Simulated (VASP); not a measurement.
Set up this calculation in VASP 6.6.1, as the native input.

- Task: single point
- Functional: PBE
- Potentials or basis: VASP PAW PBE potentials, release 64 (Os, Se)
- Cutoff: 520 eV
- k mesh: 10 × 10 × 10
- Occupations: gaussian, width 0.05 eV
- Spin: collinear spin
- Starting moments: [0.05, 0.0] μB
- Dipole correction: no
- Further INCAR settings: ALGO = Normal; EDIFF = 1e-06; NBANDS = 18

The structure of OsSe lies in POSCAR:

```
OsSe
1.0
    0.0000000000      2.7546421506      2.6995493076
    2.7546421506      0.0000000000      2.6995493076
    2.7546421506      2.7546421506      0.0000000000
Os Se
1 1
Direct
    0.0000000000      0.0000000000      0.0000000000
    0.2500000000      0.2500000000      0.2500000000
```

One way to write it, as run:

INCAR

```
SYSTEM = OsSe
PREC = Accurate ; ENCUT = 520
EDIFF = 1E-6 ; ISMEAR = 0
SIGMA = 0.05 ; LREAL = .False.
LASPH = .True. ; NELM = 150
ALGO = Normal ; ISIF = 2
LWAVE = .False. ; LCHARG = .False.
ISPIN = 2 ; MAGMOM = 0.05 0
LORBIT = 11 ; LMAXMIX = 4
GGA = PE ; NBANDS = 18
```

KPOINTS

```
Automatic mesh
0
Gamma
  10 10 10
  0 0 0
```

Potentials or basis: VASP PAW PBE potentials, release 64 (Os, Se).

Launch:

```sh
$ cat potpaw_PBE.64/Os/POTCAR potpaw_PBE.64/Se/POTCAR > POTCAR
$ mpirun -np 1 vasp_std > vasp.out
```

It gave:

```yaml
Pressure: 3.7 GPa
Band_gap_on_the_k_mesh: zero (filled and empty bands overlap)
Net_moment: 0.00 μB per cell
Valence_electrons_inside_the_program's_atomic_spheres: Os 7.34; Se 3.96
```

Caveat: the cell stands under pressure; spin-orbit coupling is left out, which moves the levels of the heavy elements.

It took 97 s on 1 thread of AMD EPYC 7R13 Processor (Zen 3), on a shared host, peak memory 0.24 GiB.
